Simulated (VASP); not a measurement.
Runs of VASP 6.6.1 on CsH. It takes space group P6_3/mmc (No. 194, hexagonal). Conventional cell: a = 5.339 Å, b = 5.339 Å, c = 6.352 Å, α = 90.00°, β = 90.00°, γ = 120.00°. Within 4.1 Å of Cs (site symmetry -6m2) lie 5 H at 3.08 to 3.18 Å. Within 4.1 Å of H (site symmetry -6m2) lie 5 Cs at 3.08 to 3.18 Å. 

```csv
level,potentials or basis,k mesh,cutoff (eV),gap on the mesh (eV),pressure (GPa)
PBE,"VASP PAW PBE potentials, release 64 (Cs_sv, H)",3 × 3 × 2,500,2.97,0.2
PBE,"VASP PAW PBE potentials, release 64 (Cs_sv, H)",6 × 6 × 2,500,2.97,0.2
PBEsol,"VASP PAW PBE potentials, release 64 (Cs_sv, H)",3 × 3 × 2,500,(a),-0.3
LDA,"VASP PAW LDA potentials, release 64 (Cs_sv, H)",3 × 3 × 2,500,2.66,-0.9
r2SCAN,"VASP PAW PBE potentials, release 64 (Cs_sv, H)",6 × 6 × 2,550,(b),0.1
```

Alike in all rows: task single point; no spin polarisation; cell as given; smearing gaussian 0.01 eV.

Question: Estimate the missing entries.

Answer: (a) 2.91; (b) 3.19.

Caveats: all runs use coarse meshes; the structure was generated, so it needn't be the stable form of CsH; spin-orbit coupling is left out, which moves the levels of the heavy elements; the PAW data sets were made with another functional, which shifts forces and pressure a little (at least some runs).

A k mesh can miss the band edges, and the runs leave out spin-orbit coupling on Cs.

Wall times with 4 atoms in the input: LDA single point, 22 s; PBEsol single point, 30 s; PBE single point (2 runs), 35 to 43 s each; r2SCAN single point, 3.1 min. They ran on one MPI rank of Intel Xeon 8259CL. Launch command: `mpirun -np 1 vasp_std > vasp.out`. The times give a sense of scale, and aren't a controlled comparison. The hosts were shared with other jobs, which can slow a run.
